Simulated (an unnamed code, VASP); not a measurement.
Al in VASP and in the unnamed code

```xyz
2
Lattice="2.7977 0.0000 0.0000 -1.3988 2.4228 0.0000 0.0000 0.0000 4.5115" Properties=species:S:1:pos:R:3 pbc="T T T"
Al    0.0000    1.6152    1.1279
Al    1.3988    0.8076    3.3837
```

Alike in both runs: task single point; functional LDA; k mesh 14 × 14 × 8; occupations fermi-dirac, width 0.1 eV; no spin polarisation.

```csv
,VASP,unnamed code
version,VASP 6.6.1,unnamed code
potentials or method,"VASP PAW LDA potentials, release 64 (Al), cutoff 520 eV","plane waves (420 eV) with PAW, scalar-relativistic"
valence electrons in the cell,6,6
```

```tsv
	VASP	unnamed code	unnamed code less VASP
pressure (GPa)	3.7	3.6	-0.10
traceless stress, the component that is largest in VASP (GPa)	1.46	1.44	-0.013
```

LDA's correlation is that of Perdew and Zunger in VASP and of Perdew and Wang (1992) in the unnamed code.

How long it took:

|  | VASP | unnamed code |
| --- | --- | --- |
| wall time | not given | 0.7 s |
| run on | 1 core | 2 threads |
| processor | Intel Xeon 6975P-C | Arm Neoverse V2 |
| launch command | `mpirun -np 1 vasp_std > vasp.out` | not recorded |

Each time is that of a single run on a shared host, so it is rough. A run may also have computed things that aren't shown. The unnamed code was a development build. These times show the scale of the cost.
